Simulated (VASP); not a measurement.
Here is a VASP 6.6.1 calculation.

The input INCAR:

```
ALGO     = Normal         # electronic algorithm
EDIFF    = 1E-7           # SCF threshold, eV
EDIFFG   = -0.08          # ionic threshold
ENCUT    = 600            # plane-wave cutoff, eV
GGA      = PE             # functional
GGA_COMPAT= False        
IBRION   = 2              # ionic algorithm
ISIF     = 3              # what is computed and relaxed
ISMEAR   = 0              # smearing method
LASPH    = True           # aspherical terms in the spheres
LCHARG   = False          # write CHGCAR
LREAL    = False          # projectors in reciprocal space
LWAVE    = False          # write WAVECAR
NELM     = 120            # most SCF steps
NELMIN   = 4            
NSW      = 36             # ionic steps
PREC     = Accurate       # precision mode
SIGMA    = 0.2            # smearing width, eV
```

Contents of KPOINTS:

```
k-points
0
Gamma
  8 8 4
```

POSCAR

```
B3N
1.0
    2.6500000000      0.0000000000      0.0000000000
   -1.3250000000      2.2949673200      0.0000000000
    0.0000000000      0.0000000000      5.8000000000
B N
3 1
Direct
    0.0000000000      0.0000000000      0.0000000000
    0.3333333300      0.6666666700      0.5000000000
    0.6666666700      0.3333333300      0.5000000000
    0.3333333300      0.6666666700      0.0000000000
```

Potentials or basis: VASP PAW PBE potentials, release 64 (B, N).

Run with:

```console
$ cat potpaw_PBE.64/B/POTCAR potpaw_PBE.64/N/POTCAR > POTCAR
$ mpirun -np 1 vasp_std > vasp.out
```

(1) Predict the band gap on the k mesh.

(2) What does it give for the relaxed volume?

(3) Estimate the space group after relaxing (to 0.1 Å).

(4) Estimate the relaxed cell.

## Answers

(1) zero (bands 7 and 8 overlap by 3.23 eV).

(2) 11.29 Å³/atom.

(3) P-6m2 (No. 187).

(4) a = 2.689 Å, b = 2.689 Å, c = 7.209 Å, α = 90.00°, β = 90.00°, γ = 120.00°.

Caveat: the volume moved by over 15 % at a fixed basis, so the end points are rough; this functional lacks dispersion, which binds layers or chains, so the pressure and a relaxed spacing across them are unreliable.

Time and hardware: the PBE cell relaxation behind this (4 atoms in its input) took 77 s on one MPI rank of Intel Xeon 8481C. The host was shared with other jobs.
